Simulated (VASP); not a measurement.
# Al12N in VASP: relaxation of the atoms with PBE

Aim: the relaxation of the atoms of Al12N with PBE.

Program: VASP 6.6.1. These are calculated values, not measurements. Logs are shortened: lines on timing, memory, paths and dates and some standing lists are left out, and cuts for length are marked.

## 1. The cell of the first run

The cell holds a slab with vacuum, 13 atoms: a = 5.714 Å, b = 5.714 Å, c = 19.675 Å, α = 90.00°, β = 90.00°, γ = 90.00°.

## 2. Relaxation of the atoms, PBE

The input, INCAR:

```
SYSTEM = Al12N
ALGO     = Fast           ! electronic algorithm
DIPOL    = 0.5 0.5 0.321
EDIFF    = 1E-6           ! SCF threshold, eV
EDIFFG   = -0.025         ! ionic threshold
ENCUT    = 520            ! plane-wave cutoff, eV
GGA      = PE             ! functional
IBRION   = 2              ! ionic algorithm
IDIPOL   = 3            
ISIF     = 2              ! what is computed and relaxed
ISMEAR   = 0              ! smearing method
LASPH    = .True.         ! aspherical terms in the spheres
LCHARG   = .False.        ! write CHGCAR
LDIPOL   = .True.       
LREAL    = .False.        ! projectors in reciprocal space
LWAVE    = .False.        ! write WAVECAR
NELM     = 100            ! most SCF steps
NSW      = 36             ! ionic steps
PREC     = Accurate       ! precision mode
SIGMA    = 0.1            ! smearing width, eV
```

The input, KPOINTS:

```
k-points
0
Gamma
  5 5 1
  0 0 0
```

The input, POSCAR:

```
Al12N
1.0
    5.7135165839      0.0000000000      0.0000000000
    0.0000000000      5.7135165839      0.0000000000
    0.0000000000      0.0000000000     19.6746954090
Al N
12 1
Selective dynamics
Direct
    0.2500000000      0.2500000000      0.2033068323  F F F
    0.2500000000      0.7500000000      0.2033068323  F F F
    0.7500000000      0.2500000000      0.2033068323  F F F
    0.7500000000      0.7500000000      0.2033068323  F F F
    0.0000000000      0.0000000000      0.3092728581  F F F
    0.0000000000      0.5000000000      0.3092728581  F F F
    0.5000000000      0.0000000000      0.3092728581  F F F
    0.5000000000      0.5000000000      0.3092728581  F F F
    0.2500000000      0.2500000000      0.4154928571  F F F
    0.2500000000      0.7500000000      0.4154928571  F F F
    0.7500000000      0.2500000000      0.4154928571  F F F
    0.7500000000      0.7500000000      0.4154928571  F F F
    0.3333333333      0.5000000000      0.4655662024  F F T
```

Potentials or basis: VASP PAW PBE potentials, release 64 (Al, N).

Command:

```sh
$ cat potpaw_PBE.64/Al/POTCAR potpaw_PBE.64/N/POTCAR > POTCAR
$ mpirun -np 1 vasp_std > vasp.out
```

OUTCAR:

```text
SYSTEM = Al12N
   EDIFF = 1E-6
   EDIFFG = -0.025
   ENCUT = 520
   GGA = PE
   IBRION = 2
   ISIF = 2
   ISMEAR = 0
   LASPH = .True.
   LREAL = .False.
   NELM = 100
   NSW = 36
   PREC = Accurate

 ion  position               nearest neighbor table
   1  0.250  0.250  0.203-   2 2.86   3 2.86   2 2.86   3 2.86   7 2.90   8 2.90   5 2.90   6 2.90

   2  0.250  0.750  0.203-   1 2.86   4 2.86   1 2.86   4 2.86   7 2.90   8 2.90   5 2.90   6 2.90

   3  0.750  0.250  0.203-   1 2.86   4 2.86   4 2.86   1 2.86   7 2.90   8 2.90   5 2.90   6 2.90
[... 4 lines left out ...]
                            11 2.91  12 2.91   9 2.91  10 2.91
   6  0.000  0.500  0.309-   5 2.86   8 2.86   5 2.86   8 2.86   1 2.90   2 2.90   3 2.90   4 2.90
                            11 2.91  12 2.91   9 2.91  10 2.91
   7  0.500  0.000  0.309-   5 2.86   8 2.86   8 2.86   5 2.86   1 2.90   2 2.90   3 2.90   4 2.90
                            11 2.91  12 2.91   9 2.91  10 2.91
   8  0.500  0.500  0.309-   6 2.86   7 2.86   7 2.86   6 2.86   1 2.90   2 2.90   3 2.90   4 2.90
                            11 2.91  12 2.91   9 2.91  10 2.91
   9  0.250  0.250  0.415-  13 1.80  11 2.86  10 2.86  10 2.86  11 2.86   6 2.91   7 2.91   8 2.91
                             5 2.91
  10  0.250  0.750  0.415-  13 1.80  12 2.86   9 2.86   9 2.86  12 2.86   6 2.91   7 2.91   8 2.91
                             5 2.91
  11  0.750  0.250  0.415-   9 2.86  12 2.86  12 2.86   9 2.86   5 2.91   6 2.91   7 2.91   8 2.91

  12  0.750  0.750  0.415-  10 2.86  11 2.86  11 2.86  10 2.86   5 2.91   6 2.91   7 2.91   8 2.91

  13  0.333  0.500  0.466-   9 1.80  10 1.80

  LATTYP: Found a simple tetragonal cell.
 ALAT       =     5.7135165839
 C/A-ratio  =     3.4435351889

  Lattice vectors:

 A1 = (   5.7135165839,   0.0000000000,   0.0000000000)
 A2 = (   0.0000000000,   5.7135165839,   0.0000000000)
 A3 = (   0.0000000000,   0.0000000000,  19.6746954090)

Analysis of symmetry for initial positions (statically):
=====================================================================
 Subroutine PRICEL returns:
 Original cell was already a primitive cell.

 Routine SETGRP: Setting up the symmetry group for a
 simple tetragonal supercell.

 Subroutine GETGRP returns: Found  2 space group operations
 (whereof  2 operations were pure point group operations)
 out of a pool of 16 trial point group operations.

The static configuration has the point symmetry C_1h.

Analysis of symmetry for dynamics (positions and initial velocities):
=====================================================================
 Subroutine PRICEL returns:
 Original cell was already a primitive cell.

 Routine SETGRP: Setting up the symmetry group for a
 simple tetragonal supercell.

 Subroutine GETGRP returns: Found  2 space group operations
 (whereof  2 operations were pure point group operations)
 out of a pool of 16 trial point group operations.

The dynamic configuration has the point symmetry C_1h.

Analysis of constrained symmetry for selective dynamics:
=====================================================================
 Subroutine PRICEL returns:
 Original cell was already a primitive cell.

 Routine SETGRP: Setting up the symmetry group for a
 simple tetragonal supercell.

 Subroutine GETGRP returns: Found  2 space group operations
 (whereof  2 operations were pure point group operations)
 out of a pool of 16 trial point group operations.

The constrained configuration has the point symmetry C_1h.

 Subroutine INISYM returns: Found  2 space group operations
[... 141 lines left out ...]
   NGX = 21   NGY = 21   NGZ = 73

 dipolmoment           0.000000      0.000000     -0.046628 electrons x Angstroem

--------------------------------------- Ionic step        1  -------------------------------------------

 number of electron      41.0000000 magnetization

 Free energy of the ion-electron system (eV)
  ---------------------------------------------------
  ext. energy  EPLUGINS =         0.00000000
  ---------------------------------------------------
  free energy    TOTEN  =       -48.88986592 eV

  energy without entropy =      -48.85234694  energy(sigma->0) =      -48.87110643

------------------------ aborting loop because EDIFF is reached ----------------------------------------

  FORCE on cell =-STRESS in cart. coord.  units (eV):
  Direction    XX          YY          ZZ          XY          YZ          ZX
  --------------------------------------------------------------------------------------
  -------------------------------------------------------------------------------------
  Total       -5.2320208     -8.9128522     -0.0333947      0.0000000      0.0000000      0.4374007
  in kB      -13.0516386    -22.2337277     -0.0833053      0.0000000      0.0000000      1.0911263
  external PRESSURE =     -11.7895572 kB  Pullay stress =       0.0000000 kB

 VOLUME and BASIS-vectors are now :
 -----------------------------------------------------------------------------
  energy-cutoff  :      520.00
  volume of cell :      642.27
      direct lattice vectors                 reciprocal lattice vectors
     5.713516584  0.000000000  0.000000000     0.175023558  0.000000000  0.000000000
     0.000000000  5.713516584  0.000000000     0.000000000  0.175023558  0.000000000
     0.000000000  0.000000000 19.674695409     0.000000000  0.000000000  0.050826708

 POSITION                                       TOTAL-FORCE (eV/Angst)
 -----------------------------------------------------------------------------------
      1.42838      1.42838      4.00000        -0.006833     -0.153692      0.080233
      1.42838      4.28514      4.00000        -0.006833      0.153692      0.080233
      4.28514      1.42838      4.00000         0.017312      0.016643      0.009229
      4.28514      4.28514      4.00000         0.017312     -0.016643      0.009229
      0.00000      0.00000      6.08485        -0.066198      0.000000     -0.092881
      0.00000      2.85676      6.08485        -0.196701      0.000000     -0.172068
      2.85676      0.00000      6.08485         0.131847      0.000000      0.105525
      2.85676      2.85676      6.08485         0.168554      0.000000     -0.208195
      1.42838      1.42838      8.17470        -0.295302     -0.421172      0.158924
      1.42838      4.28514      8.17470        -0.295302      0.421172      0.158924
      4.28514      1.42838      8.17470        -0.040143     -0.079777     -0.046307
      4.28514      4.28514      8.17470        -0.040143      0.079777     -0.046307
      1.90451      2.85676      9.15987         0.612431      0.000000     -0.036540
 -----------------------------------------------------------------------------------
    total drift:                               -0.000135      0.000000      0.000123

  FREE ENERGIE OF THE ION-ELECTRON SYSTEM (eV)
  ---------------------------------------------------
  free  energy   TOTEN  =       -48.8898659189 eV

  energy  without entropy=      -48.8523469442  energy(sigma->0) =      -48.87110643

--------------------------------------- Ionic step        2  -------------------------------------------

 number of electron      41.0000000 magnetization

 dipolmoment           0.000000      0.000000      0.146922 electrons x Angstroem

 Free energy of the ion-electron system (eV)
  ---------------------------------------------------
  ext. energy  EPLUGINS =         0.00000000
  ---------------------------------------------------
  free energy    TOTEN  =       -48.88991588 eV

  energy without entropy =      -48.85241711  energy(sigma->0) =      -48.87116649

 E-fermi :  -0.6391     XC(G=0):  -4.2594

 val. band max:       -0.6529945264   @ k =   0.4000   0.4000   0.0000
 cond. band min:      -0.6235783953   @ k =   0.4000   0.2000   0.0000
 fundamental gap:      0.0294161311
 Fermi energy:        -0.6391120524

 k-point     1 :       0.0000    0.0000    0.0000
  band No.  band energies     occupation
      1     -14.3581      2.00000
      2     -10.6620      2.00000
      3      -8.3856      2.00000
      4      -6.5446      2.00000
      5      -6.4164      2.00000
      6      -6.3269      2.00000
[... 259 lines left out ...]
     26       0.8730      0.00000
     27       1.2229      0.00000

------------------------ aborting loop because EDIFF is reached ----------------------------------------

 vacuum level on the upper side and lower side of the slab       (xc-potential included)         0.379        -0.415

  FORCE on cell =-STRESS in cart. coord.  units (eV):
  Direction    XX          YY          ZZ          XY          YZ          ZX
  --------------------------------------------------------------------------------------
  -------------------------------------------------------------------------------------
  Total       -5.2198581     -8.8762670     -0.0120051      0.0000000      0.0000000      0.4447621
  in kB      -13.0212979    -22.1424636     -0.0299475      0.0000000      0.0000000      1.1094899
  external PRESSURE =     -11.7312363 kB  Pullay stress =       0.0000000 kB

 VOLUME and BASIS-vectors are now :
 -----------------------------------------------------------------------------
  energy-cutoff  :      520.00
  volume of cell :      642.27
      direct lattice vectors                 reciprocal lattice vectors
     5.713516584  0.000000000  0.000000000     0.175023558  0.000000000  0.000000000
     0.000000000  5.713516584  0.000000000     0.000000000  0.175023558  0.000000000
     0.000000000  0.000000000 19.674695409     0.000000000  0.000000000  0.050826708

 POSITION                                       TOTAL-FORCE (eV/Angst)
 -----------------------------------------------------------------------------------
      1.42838      1.42838      4.00000        -0.007094     -0.153543      0.080844
      1.42838      4.28514      4.00000        -0.007094      0.153543      0.080844
      4.28514      1.42838      4.00000         0.017567      0.015847      0.009091
      4.28514      4.28514      4.00000         0.017567     -0.015847      0.009091
      0.00000      0.00000      6.08485        -0.066469      0.000000     -0.092653
      0.00000      2.85676      6.08485        -0.197465      0.000000     -0.172605
      2.85676      0.00000      6.08485         0.132246      0.000000      0.105776
      2.85676      2.85676      6.08485         0.168960      0.000000     -0.208173
      1.42838      1.42838      8.17470        -0.299757     -0.434527      0.151227
      1.42838      4.28514      8.17470        -0.299757      0.434527      0.151227
      4.28514      1.42838      8.17470        -0.039474     -0.080641     -0.046306
      4.28514      4.28514      8.17470        -0.039474      0.080641     -0.046306
      1.90451      2.85676      9.15811         0.620243      0.000000     -0.022056
 -----------------------------------------------------------------------------------
    total drift:                               -0.000298      0.000000     -0.002741

  FREE ENERGIE OF THE ION-ELECTRON SYSTEM (eV)
  ---------------------------------------------------
  free  energy   TOTEN  =       -48.8899158766 eV

  energy  without entropy=      -48.8524171117  energy(sigma->0) =      -48.87116649

 reached required accuracy - stopping structural energy minimisation

 vacuum level on the upper side and lower side of the slab         4.491         3.675
```

Wall time 9.2 min (1 thread of Oxide Virtual Turin-like, shared host); peak memory 0.61 GiB.

Results:

* Free energy: -48.8899 eV
* Energy gained by relaxing: 0.0 meV/atom
* Ionic steps: 2
* Band gap on the k mesh: zero (an odd number of electrons rules out a gap without spin polarisation)

Final structure:
```cif
data_structure
_symmetry_space_group_name_H-M 'P 1'
_symmetry_Int_Tables_number 1
_cell_length_a 5.7135
_cell_length_b 5.7135
_cell_length_c 19.6747
_cell_angle_alpha 90.000
_cell_angle_beta 90.000
_cell_angle_gamma 90.000
_cell_volume 642.27
loop_
_atom_site_label
_atom_site_type_symbol
_atom_site_fract_x
_atom_site_fract_y
_atom_site_fract_z
_atom_site_occupancy
Al1 Al 0.25000 0.25000 0.20331 1
Al2 Al 0.25000 0.75000 0.20331 1
Al3 Al 0.75000 0.25000 0.20331 1
Al4 Al 0.75000 0.75000 0.20331 1
Al5 Al 0.00000 0.00000 0.30927 1
Al6 Al 0.00000 0.50000 0.30927 1
Al7 Al 0.50000 0.00000 0.30927 1
Al8 Al 0.50000 0.50000 0.30927 1
Al9 Al 0.25000 0.25000 0.41549 1
Al10 Al 0.25000 0.75000 0.41549 1
Al11 Al 0.75000 0.25000 0.41549 1
Al12 Al 0.75000 0.75000 0.41549 1
N1 N 0.33333 0.50000 0.46548 1
```

Levels at points of the mesh, in eV from the Fermi level:
| k point | band 18 | band 19 | band 20 | band 21 | band 22 | band 23 |
| --- | --- | --- | --- | --- | --- | --- |
| (0.00, 0.00, 0.00) | -1.05 | -0.80 | -0.51 | -0.34 | -0.23 | -0.04 |

The gap in the log of VASP goes by the Fermi energy; the results here count the filled bands.